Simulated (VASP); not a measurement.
# In (P6_3/mmc) in VASP: notebook

In is run at these levels: PBEsol; tasks: single point.

Everything below comes from runs of VASP 6.6.1. Logs are shortened: lines on timing, memory, paths and dates and some standing lists are left out, and cuts for length are marked.

**1. The cell of the first run**

The structure is hexagonal, space group P6_3/mmc (No. 194). Conventional cell: a = 3.357 Å, b = 3.357 Å, c = 10.900 Å, α = 90.00°, β = 90.00°, γ = 120.00°. Within 4.4 Å of In (site symmetry -3m) lie 12 In at 3.34 to 3.36 Å. In (site symmetry -6m2) has 12 In at 3.34 to 3.36 Å within 4.4 Å.

This isn't the form of In at room conditions, which is tetragonal.

**2. Single point, PBEsol (26.60 Å³/atom)**

The input, INCAR:

```
PREC = Accurate
ENCUT = 520
EDIFF = 1E-6
ISMEAR = -1
SIGMA = 0.1
LREAL = False
LASPH = True
NELM = 60
ALGO = Normal
ISIF = 2
LWAVE = False
LCHARG = False
GGA = PS
NBANDS = 34
```

The input, KPOINTS:

```
Automatic mesh
0
Gamma
  12 12 4
```

The input, POSCAR:

```
In
1.0
    3.3571278982      0.0000000000      0.0000000000
   -1.6785639491      2.9073580436      0.0000000000
    0.0000000000      0.0000000000     10.8998114108
In
4
Direct
    0.0000000000      1.0000000000      0.0000000000
    0.0000000000      1.0000000000      0.5000000000
    0.3333333333      0.6666666667      0.2500000000
    0.6666666667      0.3333333333      0.7500000000
```

Potentials or basis: VASP PAW PBE potentials, release 64 (In_d).

Started as:

```bash
$ cat potpaw_PBE.64/In_d/POTCAR > POTCAR
$ mpirun -np 1 vasp_std > vasp.out
```

OUTCAR:

```text
PREC = Accurate
   ENCUT = 520
   EDIFF = 1E-6
   ISMEAR = -1
   LREAL = False
   LASPH = True
   NELM = 60
   ISIF = 2
   GGA = PS

 ion  position               nearest neighbor table
   1  0.000  0.000  0.000-   3 3.34   4 3.34   4 3.34   3 3.34   4 3.34   3 3.34
   2  0.000  0.000  0.500-   3 3.34   4 3.34   4 3.34   3 3.34   4 3.34   3 3.34
   3  0.333  0.667  0.250-   1 3.34   2 3.34   1 3.34   2 3.34   1 3.34   2 3.34
   4  0.667  0.333  0.750-   1 3.34   2 3.34   1 3.34   2 3.34   1 3.34   2 3.34

  LATTYP: Found a hexagonal cell.
 ALAT       =     3.3571278982
 C/A-ratio  =     3.2467668023

  Lattice vectors:

 A1 = (   3.3571278982,   0.0000000000,   0.0000000000)
 A2 = (  -1.6785639491,   2.9073580436,   0.0000000000)
 A3 = (   0.0000000000,   0.0000000000,  10.8998114108)

Analysis of symmetry for initial positions (statically):
=====================================================================
 Subroutine PRICEL returns:
 Original cell was already a primitive cell.

 Routine SETGRP: Setting up the symmetry group for a
 hexagonal supercell.

 Subroutine GETGRP returns: Found 24 space group operations
 (whereof 12 operations were pure point group operations)
 out of a pool of 24 trial point group operations.

The static configuration has the point symmetry D_3d.
 The point group associated with its full space group is D_6h.

Analysis of symmetry for dynamics (positions and initial velocities):
=====================================================================
 Subroutine PRICEL returns:
 Original cell was already a primitive cell.

 Routine SETGRP: Setting up the symmetry group for a
 hexagonal supercell.

 Subroutine GETGRP returns: Found 24 space group operations
 (whereof 12 operations were pure point group operations)
 out of a pool of 24 trial point group operations.

The dynamic configuration has the point symmetry D_3d.
 The point group associated with its full space group is D_6h.

 Subroutine INISYM returns: Found 24 space group operations
 (whereof 12 operations are pure point group operations),
 and found     1 'primitive' translations

----------------------------------------------------------------------------------------

                                     Primitive cell

  volume of cell :     106.3862

  direct lattice vectors                    reciprocal lattice vectors
     3.357127898  0.000000000  0.000000000     0.297873668  0.171977442  0.000000000
[... 90 lines left out ...]
   EDIFF  = 0.1E-05   stopping-criterion for ELM
   LREAL  =      F    real-space projection
   EDIFFG = 0.1E-04   stopping-criterion for IOM
   NSW    =      0    number of steps for IOM
   IBRION =     -1    ionic relax: 0-MD 1-quasi-New 2-CG
   NFREE  =      0    steps in history (QN), initial steepest desc. (CG)
   ISIF   =      2    stress and relaxation
   ISYM   =      2    0-nonsym 1-usesym 2-fastsym
   POTIM  = 0.5000    time-step for ionic-motion
   TEBEG  =    0.0;   TEEND  =   0.0 temperature during run
   PSTRESS=    0.0 pullay stress
   NELECT =      52.0000    total number of electrons
   NUPDOWN=      -1.0000    fix difference up-down
   EMIN   =  10.00;   EMAX   =-10.00  energy-range for DOS
   EFERMI =   0.00;   METHOD = LEGACY
   ISMEAR =    -1;   SIGMA  =   0.10  broadening in eV -4-tet -1-fermi 0-gaus
   EFERMI_NEDOS =   21; number of points for ismear=-14 and -15
   IALGO  =     38    algorithm
   IMIX   =      4    mixing-type and parameters
     AMIX     =   0.40;   BMIX     =  1.00
     AMIX_MAG =   1.60;   BMIX_MAG =  1.00
  volume/ion in A,a.u.               =      26.60       179.48
  Fermi-wavevector in a.u.,A,eV,Ry     =   1.289578  2.436948 22.626630  1.663010
  Thomas-Fermi vector in A             =   2.421462
   LORBIT       =      0    0 simple, 1 ext, 2 COOP (PROOUT), +10 PAW based schemes
   GGA     = PS    functional components
   LHFCALC =     F    Hartree Fock is set to
   AEXX    =    0.0000 exact exchange contribution
   IVDW    =     0    specifies the selected vdW correction
   LEPSILON=     F    determine dielectric tensor
   LRPA    =     F    only Hartree local field effects (RPA)
 non-spin polarized calculation
  energy-cutoff  :      520.00
  volume of cell :      106.39
 maximum number of plane-waves:      2908
 NGX is ok and might be reduce to    28

 number of electron      51.9999984 magnetization

 Free energy of the ion-electron system (eV)
  ---------------------------------------------------
  ext. energy  EPLUGINS =         0.00000000
  ---------------------------------------------------
  free energy    TOTEN  =       -11.93537936 eV

  energy without entropy =      -11.87999888  energy(sigma->0) =      -11.90768912

 E-fermi :   7.1398     XC(G=0): -10.3279

 val. band max:        7.1304503080   @ k =   0.2500   0.1667   0.5000
 cond. band min:       7.1558191533   @ k =   0.2500   0.2500   0.5000
 fundamental gap:      0.0253688453
 Fermi energy:         7.1398246273

 k-point     1 :       0.0000    0.0000    0.0000
  band No.  band energies     occupation
      1      -7.4221      2.00000
      2      -7.3880      2.00000
      3      -7.3672      2.00000
      4      -7.3612      2.00000
      5      -7.3612      2.00000
      6      -7.3514      2.00000
[... 877 lines left out ...]
     33      13.2526      0.00000
     34      14.0684      0.00000

 [... further k-points ...]

------------------------ aborting loop because EDIFF is reached ----------------------------------------

  FORCE on cell =-STRESS in cart. coord.  units (eV):
  Direction    XX          YY          ZZ          XY          YZ          ZX
  --------------------------------------------------------------------------------------
  -------------------------------------------------------------------------------------
  Total       -1.0772723     -1.0772723     -1.0300249     -0.0000000      0.0000000     -0.0000000
  in kB      -16.2237298    -16.2237298    -15.5121826     -0.0000000      0.0000000     -0.0000000
  external PRESSURE =     -15.9865474 kB  Pullay stress =       0.0000000 kB

 VOLUME and BASIS-vectors are now :
 -----------------------------------------------------------------------------
  energy-cutoff  :      520.00
  volume of cell :      106.39
      direct lattice vectors                 reciprocal lattice vectors
     3.357127898  0.000000000  0.000000000     0.297873668  0.171977442  0.000000000
    -1.678563949  2.907358044  0.000000000     0.000000000  0.343954884  0.000000000
     0.000000000  0.000000000 10.899811411     0.000000000  0.000000000  0.091744707

 POSITION                                       TOTAL-FORCE (eV/Angst)
 -----------------------------------------------------------------------------------
      0.00000      0.00000      0.00000         0.000000      0.000000      0.000000
      0.00000      0.00000      5.44991         0.000000      0.000000      0.000000
     -0.00000      1.93824      2.72495        -0.000000     -0.000000      0.000000
      1.67856      0.96912      8.17486         0.000000      0.000000     -0.000000
 -----------------------------------------------------------------------------------
    total drift:                                0.000000     -0.000000      0.000000

  FREE ENERGIE OF THE ION-ELECTRON SYSTEM (eV)
  ---------------------------------------------------
  free  energy   TOTEN  =       -11.9353793568 eV

  energy  without entropy=      -11.8799988754  energy(sigma->0) =      -11.90768912
```

It took 2.2 min on 1 thread of Intel Xeon Platinum 8375C at 2.90GHz (Ice Lake), shared host; peak memory 0.32 GiB.

What came out:

* Free energy: -11.9354 eV
* Pressure: -1.6 GPa
* Band gap on the k mesh: zero (bands 26 and 27 overlap by 4.74 eV)

Caveat: the PAW data sets were made with another functional, which shifts forces and pressure a little; spin-orbit coupling is left out, which moves the levels of the heavy elements.

**3. Single point, PBEsol (27.62 Å³/atom)**

This run uses another cell than the first one, of 27.62 Å³/atom.

The input, INCAR:

```
  PREC = Accurate
  ENCUT = 520
  EDIFF = 1E-6
  ISMEAR = -1
  SIGMA = 0.1
  LREAL = F
  LASPH = T
  NELM = 60
  ALGO = Normal
  ISIF = 2
  LWAVE = F
  LCHARG = F
  GGA = PS
  NBANDS = 34
```

KPOINTS is that of step 2.

The input, POSCAR:

```
In
1.0
    3.3996276998      0.0000000000      0.0000000000
   -1.6998138499      2.9441639514      0.0000000000
    0.0000000000      0.0000000000     11.0377983556
In
4
Direct
    0.0000000000      1.0000000000      0.0000000000
    0.0000000000      1.0000000000      0.5000000000
    0.3333333333      0.6666666667      0.2500000000
    0.6666666667      0.3333333333      0.7500000000
```

Potentials or basis: VASP PAW PBE potentials, release 64 (In_d).

Started as:

```bash
$ cat potpaw_PBE.64/In_d/POTCAR > POTCAR
$ mpirun -np 1 vasp_std > vasp.out
```

Wall time 2.4 min (1 thread of Intel Xeon Platinum 8375C at 2.90GHz (Ice Lake), shared host); peak memory 0.32 GiB.

It converged, with:

- Free energy: -11.8805 eV
- Pressure: -2.8 GPa
- Band gap on the k mesh: zero (bands 26 and 27 overlap by 4.60 eV)

Levels at points of the mesh, in eV from the Fermi level:
```
           k point  band 22  band 23  band 24  band 25  band 26  band 27  band 28  band 29  band 30  band 31
(0.00, 0.00, 0.00)    -7.83    -7.82    -4.22    -3.11     3.09     3.10     7.94     7.94     8.76     8.76
(0.50, 0.00, 0.00)    -4.35    -3.52    -2.98    -2.84    -2.59     0.22     0.39     1.40     2.29     3.88
(0.00, 0.00, 0.50)    -8.83    -6.13    -6.13    -0.54    -0.54     7.18     7.18     8.18     8.18     8.18
(0.50, 0.00, 0.50)    -4.44    -3.76    -3.76    -1.52    -1.52    -1.13    -1.13     3.40     3.40     4.27
```

Caveat: the PAW data sets were made with another functional, which shifts forces and pressure a little; spin-orbit coupling is left out, which moves the levels of the heavy elements.

The gap in the log of VASP goes by the Fermi energy; the results here count the filled bands.